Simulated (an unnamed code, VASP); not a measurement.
CsZn2Se6: VASP beside the unnamed code

```
CELL_PARAMETERS angstrom
7.59842 0.00000 0.00000
0.00000 7.59842 0.00000
0.00000 0.00000 5.37290
ATOMIC_POSITIONS crystal
Cs 0.50000 0.50000 0.50000
Zn 0.00000 0.50000 0.00000
Zn 0.50000 0.00000 0.00000
Se 0.00000 0.50000 0.50000
Se 0.50000 0.00000 0.50000
Se 0.25000 0.75000 0.00000
Se 0.75000 0.25000 0.00000
Se 0.25000 0.25000 0.00000
Se 0.75000 0.75000 0.00000
```

Change from the starting cell: ordered vacancies on the A sites of perovskite (P4/mmm, No. 123).

Alike in both runs: task single point; functional PBE; k mesh 2 × 2 × 4; occupations gaussian, width 0.1 eV; no spin polarisation.

|  | VASP | unnamed code |
| --- | --- | --- |
| version | VASP 6.6.1 | unnamed code |
| potentials or method | VASP PAW PBE potentials, release 64 (Cs_sv, Zn, Se) | scalar-relativistic, plane waves, PAW |
| plane-wave cutoff (eV) | 520 | 420 |
| valence electrons in the cell | 69 | 129 |

|  | VASP | unnamed code | unnamed code less VASP |
| --- | --- | --- | --- |
| gap on the k mesh at the Fermi level (eV) | none | none | - |
| pressure (GPa) | -3.9 | -3.9 | -0.05 |
| traceless stress, the component that is largest in VASP (GPa) | 0.49 | 0.49 | 0.000 |
| rms of the force components (eV/Å) | 0.020 | 0.019 | -0.0008 |

Atom by atom the forces differ by 0.001 eV/Å (rms over components). A gap of «none» marks a metal or a gap that the smearing closes. VASP's potentials hold 69 valence electrons a cell and the unnamed code's 129, so a difference there can come from the potentials and not from the codes.

The k mesh is coarse, so the values compare programs but aren't converged. Spin-orbit coupling is off throughout.

Time and hardware:

|  | VASP | unnamed code |
| --- | --- | --- |
| wall time | not given | 30 s |
| run on | 1 core | 1 thread |
| processor | Intel Xeon Platinum 8124M (Skylake/Cascade Lake) | Arm Neoverse N1 |
| launch command | `mpirun -np 1 vasp_std > vasp.out` | `dft run input.yaml --threads 1 --pin off --max-ram 2560MiB --backend cpu --events-out ev --progress --plain --runs-dir out` |

Each run was timed once on a shared host, so it is rough. A time includes anything else that the run computed. The unnamed code was a development build. These times show the scale of the cost.
